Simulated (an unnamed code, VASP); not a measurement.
CdO: VASP beside the unnamed code

The input INCAR:

```
SYSTEM = CdO
PREC = Accurate
ENCUT = 700
EDIFF = 1E-6
ISMEAR = 0
SIGMA = 0.05
LREAL = .FALSE.
LASPH = .TRUE.
NELM = 120
ALGO = Normal
ISIF = 2
LWAVE = .FALSE.
LCHARG = .TRUE.
GGA = PE
LELF = .TRUE.
LVHAR = .TRUE.
NBANDS = 20
GGA_COMPAT = .FALSE.
```

File KPOINTS:

```
Automatic mesh
0
G
  6 6 6
  0 0 0
```

The input POSCAR:

```
CdO
1.0
    0.0000000000      2.3481500455      2.3481500455
    2.3481500455      0.0000000000      2.3481500455
    2.3481500455      2.3481500455      0.0000000000
Cd O
1 1
Direct
    0.0000000000      0.0000000000      0.0000000000
    0.5000000000      0.5000000000      0.5000000000
```

Input for the unnamed code:

```yaml
crystal:
  lattice:
    - [0.0, 2.3481500455, 2.3481500455]
    - [2.3481500455, 0.0, 2.3481500455]
    - [2.3481500455, 2.3481500455, 0.0]
  atoms:
    - { symbol: Cd, position: [0.0, 0.0, 0.0] }
    - { symbol: O, position: [0.5, 0.5, 0.5] }
basis:
  ecutwfc: 420
  ecutrho_ratio: 4
kpoints:
  mp_grid: { grid: [6, 6, 6] }
hamiltonian:
  xc: pbe
scf:
  occupations: { method: gaussian, width: 0.05 }
output:
  forces: true
  stress: true
  eigenvalues: true
  populations: true
  write_density: true
  write_potential: true
  elf: true
  volumetric_format: npy
```

Alike in both runs: task single point; functional PBE; k mesh 6 × 6 × 6; occupations gaussian, width 0.05 eV; no spin polarisation.

```csv
,VASP,unnamed code
version,VASP 6.6.1,unnamed code
potentials or method,"VASP PAW PBE potentials, release 64 (Cd_sv_GW, O)","scalar-relativistic, plane waves, PAW"
plane-wave cutoff (eV),700,420
valence electrons in the cell,26,26
```

VASP gave:

* gap on the k mesh at the Fermi level (eV): none
* pressure (GPa): 6.2

Task: Estimate the unnamed code's values.

Result: gap on the k mesh at the Fermi level (eV): none; pressure (GPa): 6.4.

A gap of «none» marks a metal or a gap that the smearing closes. The functional is the same, so the differences come from potentials, cutoffs and numerics.

The k mesh is coarse, so the values compare programs but aren't converged.

Cost of the runs:

- unnamed code: 0.57 s of wall time on 4 threads of an Arm Neoverse N1, started by `dft run input.yaml --threads 4 --pin off --max-ram 8192MiB --backend cpu --events-out ev --progress --plain --runs-dir out`.

Each run was timed once on a host shared with other jobs, which can slow it. A run may also have computed things that aren't shown. The unnamed code was a development build. These times show the scale of the cost.
